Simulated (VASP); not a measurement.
# C in VASP: single point with PBE+D3(BJ)

Aim: the single point of C with PBE+D3(BJ).

Program: VASP 6.6.1. These are calculated values, not measurements. Logs are shortened: lines on timing, memory, paths and dates and some standing lists are left out, and cuts for length are marked.

**1. The cell of the first run**

The cell holds a slab with vacuum, 4 atoms: a = 2.466 Å, b = 2.466 Å, c = 17.500 Å, α = 90.00°, β = 90.00°, γ = 120.00°.

**2. Single point, PBE+D3(BJ)**

INCAR

```
PREC     = Accurate       # precision mode
ENCUT    = 520            # plane-wave cutoff, eV
EDIFF    = 1E-6           # SCF threshold, eV
ISMEAR   = 0              # smearing method
SIGMA    = 0.1            # smearing width, eV
LREAL    = F              # projectors in reciprocal space
LASPH    = T              # aspherical terms in the spheres
NELM     = 120            # most SCF steps
ALGO     = Normal         # electronic algorithm
ISIF     = 2              # what is computed and relaxed
LWAVE    = F              # write WAVECAR
LCHARG   = F              # write CHGCAR
LDIPOL   = T            
IDIPOL   = 3            
DIPOL    = 0.5 0.5 0.352
GGA      = PE             # functional
IVDW     = 12             # dispersion correction
NBANDS   = 16             # bands
GGA_COMPAT= F            
NELMDL   = -8
```

KPOINTS

```
Automatic mesh
0
Gamma
  15 15 1
```

POSCAR

```
C
1.0
    2.4657005714      0.0000000000      0.0000000000
   -1.2328502857      2.1353593330      0.0000000000
    0.0000000000      0.0000000000     17.5000000000
C
4
Direct
    0.3333333333      0.6666666667      0.2571428571
    0.6666666667      0.3333333333      0.2571428571
    0.3333333333      1.1666666667      0.4462857143
    0.6666666667      0.8333333333      0.4462857143
```

Potentials or basis: VASP PAW PBE potentials, release 64 (C).

Started as:

```sh
$ cat potpaw_PBE.64/C/POTCAR > POTCAR
$ mpirun -np 1 vasp_std > vasp.out
```

OUTCAR:

```text
PREC = Accurate
   ENCUT = 520
   EDIFF = 1E-6
   ISMEAR = 0
   LREAL = F
   LASPH = T
   NELM = 120
   ISIF = 2
   GGA = PE
   IVDW = 12
   NELMDL = -8
 IVDW          = 12

 ion  position               nearest neighbor table
   1  0.333  0.667  0.257-   2 1.42   2 1.42   2 1.42
   2  0.667  0.333  0.257-   1 1.42   1 1.42   1 1.42
   3  0.333  0.167  0.446-   4 1.42   4 1.42   4 1.42
   4  0.667  0.833  0.446-   3 1.42   3 1.42   3 1.42

  LATTYP: Found a hexagonal cell.
 ALAT       =     2.4657005714
 C/A-ratio  =     7.0973743540

  Lattice vectors:

 A1 = (   2.4657005714,   0.0000000000,   0.0000000000)
 A2 = (  -1.2328502857,   2.1353593330,   0.0000000000)
 A3 = (   0.0000000000,   0.0000000000,  17.5000000000)

Analysis of symmetry for initial positions (statically):
=====================================================================
 Subroutine PRICEL returns:
 Original cell was already a primitive cell.

 Routine SETGRP: Setting up the symmetry group for a
 hexagonal supercell.

 Subroutine GETGRP returns: Found  8 space group operations
 (whereof  4 operations were pure point group operations)
 out of a pool of 24 trial point group operations.

The static configuration has the point symmetry C_2v.
 The point group associated with its full space group is D_2h.

Analysis of symmetry for dynamics (positions and initial velocities):
=====================================================================
 Subroutine PRICEL returns:
 Original cell was already a primitive cell.

 Routine SETGRP: Setting up the symmetry group for a
 hexagonal supercell.

 Subroutine GETGRP returns: Found  8 space group operations
 (whereof  4 operations were pure point group operations)
 out of a pool of 24 trial point group operations.

The dynamic configuration has the point symmetry C_2v.
 The point group associated with its full space group is D_2h.

 Subroutine INISYM returns: Found  8 space group operations
 (whereof  4 operations are pure point group operations),
 and found     1 'primitive' translations

----------------------------------------------------------------------------------------

                                     Primitive cell

  volume of cell :      92.1402

  direct lattice vectors                    reciprocal lattice vectors
     2.465700571  0.000000000  0.000000000     0.405564249  0.234152628  0.000000000
    -1.232850286  2.135359333  0.000000000     0.000000000  0.468305256  0.000000000
     0.000000000  0.000000000 17.500000000     0.000000000  0.000000000  0.057142857

  length of vectors
     2.465700571  2.465700571 17.500000000     0.468305256  0.468305256  0.057142857

  position of ions in fractional coordinates (direct lattice)
     0.333333333  0.666666667  0.257142857
     0.666666667  0.333333333  0.257142857
     0.333333333  0.166666667  0.446285714
     0.666666667  0.833333333  0.446285714

  ion indices of the primitive-cell ions
   primitive index   ion index
                 1           1
                 2           2
                 3           3
                 4           4

----------------------------------------------------------------------------------------

 KPOINTS: Automatic mesh

Automatic generation of k-mesh.
 Grid dimensions read from file:
 generate k-points for:   15   15    1

 Generating k-lattice:

  Cartesian coordinates                     Fractional coordinates (reciprocal lattice)
     0.027037617  0.015610175  0.000000000     0.066666667  0.000000000  0.000000000
     0.000000000  0.031220350  0.000000000     0.000000000  0.066666667  0.000000000
     0.000000000  0.000000000  0.057142857     0.000000000  0.000000000  1.000000000

  Length of vectors
     0.031220350  0.031220350  0.057142857

  Shift w.r.t. Gamma in fractional coordinates (k-lattice)
     0.000000000  0.000000000  0.000000000

 Subroutine IBZKPT returns following result:
 ===========================================

 Found     64 irreducible k-points:

 Following reciprocal coordinates:
            Coordinates               Weight
  0.000000  0.000000  0.000000      1.000000
  0.066667  0.000000  0.000000      2.000000
  0.000000  0.066667  0.000000      4.000000
  0.133333  0.000000  0.000000      2.000000
  0.000000  0.133333  0.000000      4.000000
  0.200000  0.000000  0.000000      2.000000
[... 16 lines left out ...]
 -0.266667  0.200000  0.000000      4.000000
  0.266667  0.066667  0.000000      4.000000
 [... further k-points ...]
   k-points           NKPTS =     64   k-points in BZ     NKDIM =     64   number of bands    NBANDS=     16
   number of dos      NEDOS =    301   number of ions     NIONS =      4
   total plane-waves  NPLWV =  45360
   dimension x,y,z NGX =    18 NGY =   18 NGZ =  140
   dimension x,y,z NGXF=    36 NGYF=   36 NGZF=  280
   ions per type =               4
   NGX,Y,Z   is equivalent  to a cutoff of  12.14, 12.14, 13.30 a.u.
   NGXF,Y,Z  is equivalent  to a cutoff of  24.27, 24.27, 26.60 a.u.
 SYSTEM =  unknown system
   PREC   = accura    normal or accurate (medium, high low for compatibility)
   ISTART =      0    job   : 0-new  1-cont  2-samecut
   ICHARG =      2    charge: 1-file 2-atom 10-const
   ISPIN  =      1    spin polarized calculation?
   LNONCOLLINEAR =      F non collinear calculations
   LSORBIT =      F    spin-orbit coupling
   LASPH  =      T    aspherical Exc in radial PAW
   ENCUT  =  520.0 eV  38.22 Ry    6.18 a.u.   4.58  4.58 32.54*2*pi/ulx,y,z
   NELM   =    120;   NELMIN=  2; NELMDL= -8     # of ELM steps
   EDIFF  = 0.1E-05   stopping-criterion for ELM
   LREAL  =      F    real-space projection
   EDIFFG = 0.1E-04   stopping-criterion for IOM
   NSW    =      0    number of steps for IOM
   IBRION =     -1    ionic relax: 0-MD 1-quasi-New 2-CG
   NFREE  =      0    steps in history (QN), initial steepest desc. (CG)
   ISIF   =      2    stress and relaxation
   ISYM   =      2    0-nonsym 1-usesym 2-fastsym
   POTIM  = 0.5000    time-step for ionic-motion
   TEBEG  =    0.0;   TEEND  =   0.0 temperature during run
   PSTRESS=    0.0 pullay stress
   NELECT =      16.0000    total number of electrons
   NUPDOWN=      -1.0000    fix difference up-down
   EMIN   =  10.00;   EMAX   =-10.00  energy-range for DOS
   EFERMI =   0.00;   METHOD = LEGACY
   ISMEAR =     0;   SIGMA  =   0.10  broadening in eV -4-tet -1-fermi 0-gaus
   EFERMI_NEDOS =   21; number of points for ismear=-14 and -15
   IALGO  =     38    algorithm
   IMIX   =      4    mixing-type and parameters
     AMIX     =   0.40;   BMIX     =  1.00
     AMIX_MAG =   1.60;   BMIX_MAG =  1.00
  volume/ion in A,a.u.               =      23.04       155.45
  Fermi-wavevector in a.u.,A,eV,Ry     =   0.913338  1.725959 11.349803  0.834187
  Thomas-Fermi vector in A             =   2.037838
   LORBIT       =      0    0 simple, 1 ext, 2 COOP (PROOUT), +10 PAW based schemes
   GGA     = PE    functional components
   LHFCALC =     F    Hartree Fock is set to
   AEXX    =    0.0000 exact exchange contribution
   IVDW    =    12    specifies the selected vdW correction
   LEPSILON=     F    determine dielectric tensor
   LRPA    =     F    only Hartree local field effects (RPA)
 non-spin polarized calculation
 Gauss-broadening in eV      SIGMA  =   0.10
  energy-cutoff  :      520.00
  volume of cell :       92.14
 maximum number of plane-waves:      2521
   NGX =  9   NGY =  9   NGZ = 65

 dipolmoment           0.000000      0.000000      0.000222 electrons x Angstroem

 number of electron      15.9999998 magnetization

 dipolmoment           0.000000      0.000000     -0.000000 electrons x Angstroem

 Free energy of the ion-electron system (eV)
  ---------------------------------------------------
  ext. energy  EPLUGINS =         0.00000000
  ---------------------------------------------------
  free energy    TOTEN  =       -36.86477162 eV

  energy without entropy =      -36.86454402  energy(sigma->0) =      -36.86465782

 E-fermi :  -0.8484     XC(G=0):  -4.4229

 val. band max:       -0.9702117263   @ k =   0.3333   0.3333   0.0000
 cond. band min:      -0.7266371668   @ k =   0.3333   0.3333   0.0000
 fundamental gap:      0.2435745595
 Fermi energy:        -0.8484242518

 k-point     1 :       0.0000    0.0000    0.0000
  band No.  band energies     occupation
      1     -20.4372      2.00000
      2     -20.2699      2.00000
      3      -8.9573      2.00000
      4      -7.9153      2.00000
      5      -3.8788      2.00000
      6      -3.8724      2.00000
[... 8 lines left out ...]
     15       7.4727      0.00000
     16       7.4920      0.00000

 k-point     2 :       0.0667    0.0000    0.0000
  band No.  band energies     occupation
      1     -20.3316      2.00000
      2     -20.1653      2.00000
      3      -8.8302      2.00000
      4      -7.7920      2.00000
      5      -4.2996      2.00000
      6      -4.2872      2.00000
[... 8 lines left out ...]
     15       7.5397      0.00000
     16       7.9054      0.00000

 k-point     3 :       0.0000    0.0667    0.0000
  band No.  band energies     occupation
      1     -20.3316      2.00000
      2     -20.1653      2.00000
      3      -8.8300      2.00000
      4      -7.7922      2.00000
      5      -4.3025      2.00000
      6      -4.2836      2.00000
[... 8 lines left out ...]
     15       7.5573      0.00000
     16       7.9341      0.00000
[... 362 lines left out ...]
 k-point    23 :      -0.2667    0.2000    0.0000
  band No.  band energies     occupation
      1     -19.0743      2.00000
      2     -18.9205      2.00000
      3      -7.8694      2.00000
      4      -7.8230      2.00000
      5      -7.3293      2.00000
      6      -6.3487      2.00000
[... 8 lines left out ...]
     15       7.5304      0.00000
     16       7.7568      0.00000

 k-point    24 :       0.2667    0.0667    0.0000
  band No.  band energies     occupation
      1     -18.2482      2.00000
      2     -18.1018      2.00000
      3      -9.5948      2.00000
      4      -9.5313      2.00000
      5      -6.6899      2.00000
      6      -6.6567      2.00000
[... 8 lines left out ...]
     15       7.5573      0.00000
     16       8.6864      0.00000

 [... further k-points ...]

------------------------ aborting loop because EDIFF is reached ----------------------------------------

 vacuum level on the upper side and lower side of the slab       (xc-potential included)        -0.107        -0.108

 Edisp (eV)   -0.48400

 E8    (eV) :    -0.1449

  FORCE on cell =-STRESS in cart. coord.  units (eV):
  Direction    XX          YY          ZZ          XY          YZ          ZX
  --------------------------------------------------------------------------------------
  -------------------------------------------------------------------------------------
  Total       0.08154     0.11859     0.10830    -0.03209     0.00000     0.00000
  in kB       1.41778     2.06202     1.88313    -0.55793     0.00000     0.00000
  external pressure =        1.79 kB  Pullay stress =        0.00 kB

 VOLUME and BASIS-vectors are now :
 -----------------------------------------------------------------------------
  energy-cutoff  :      520.00
  volume of cell :       92.14
      direct lattice vectors                 reciprocal lattice vectors
     2.465700571  0.000000000  0.000000000     0.405564249  0.234152628  0.000000000
    -1.232850286  2.135359333  0.000000000     0.000000000  0.468305256  0.000000000
     0.000000000  0.000000000 17.500000000     0.000000000  0.000000000  0.057142857

 POSITION                                       TOTAL-FORCE (eV/Angst)
 -----------------------------------------------------------------------------------
     -0.00000      1.42357      4.50000         0.002284      0.001318     -0.020200
      1.23285      0.71179      4.50000        -0.002284     -0.001318     -0.020200
      0.61643      0.35589      7.81000         0.002284      0.001318      0.020200
      0.61643      1.77947      7.81000        -0.002284     -0.001318      0.020200
 -----------------------------------------------------------------------------------
    total drift:                               -0.000000     -0.000000     -0.000013

  FREE ENERGIE OF THE ION-ELECTRON SYSTEM (eV)
  ---------------------------------------------------
  free  energy   TOTEN  =       -37.3487700325 eV

  energy  without entropy=      -37.3485424401  energy(sigma->0) =      -37.34865624

 vacuum level on the upper side and lower side of the slab         3.390         3.389
```

Wall time 4.5 min (1 thread of Intel Xeon 8481C, shared host); peak memory 0.24 GiB.

What came out:

```yaml
Free_energy: -37.3488 eV
Largest_force: 0.020 eV/Å
Dispersion_energy_per_atom: -0.121 eV
```

Forces in eV/Å, atoms in the order of the input:
```
C    0.002  0.001 -0.020
C   -0.002 -0.001 -0.020
C    0.002  0.001  0.020
C   -0.002 -0.001  0.020
```
